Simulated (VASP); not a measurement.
Crystal: TaF.

```
CELL_PARAMETERS angstrom
3.03717 0.00000 0.00000
0.00000 3.03717 0.00000
0.00000 0.00000 3.07691
ATOMIC_POSITIONS crystal
Ta 0.50000 0.50000 0.50000
F 0.00000 0.00000 0.50000
```

The cell was generated, and may not be a known phase.

| Property | Result |
| --- | --- |
| Program | VASP 6.6.1 |
| Task | relaxation of cell and atoms |
| Functional | PBE |
| Potentials or basis | VASP PAW PBE potentials, release 64 (Ta_pv, F) |
| Cutoff | 600 eV |
| k mesh | 6 × 6 × 6 |
| Occupations | gaussian, width 0.2 eV |
| Spin | no spin polarisation |

At the start: pressure 7.3 GPa; volume 14.19 Å³/atom.

Task: How do energy, volume and symmetry change on relaxing?

Result: Over 5 steps the energy falls by 226.4 meV/atom and the volume is 13.94 Å³/atom (-1.8 %); space group P4/mmm (No. 123, to 0.1 Å) before and after.

Step by step:
```
step  energy change (eV)  largest force (eV/Å)  pressure (GPa)  volume (Å³)
   1              0.0000                0.0000            7.27        28.38
   2             -0.3193                0.0000          -10.61        30.83
   3             -0.3182                0.0000           -9.13        30.53
   4             -0.4504                0.0000            1.27        27.60
   5             -0.4528                0.0000           -0.18        27.88
```

Final structure:
```
Ta F
1.0
     3.24916    0.00000    0.00000
     0.00000    3.24916    0.00000
     0.00000    0.00000    2.64123
Ta F
1 1
Direct
  0.50000 0.50000 0.50000
  0.00000 0.00000 0.50000
```

Cost: the PBE cell relaxation behind this (2 atoms in its input) took 38 s of wall time on one MPI rank of Intel Xeon 8481C. Command: `mpirun -np 1 vasp_std > vasp.out`. The host was shared with other jobs.
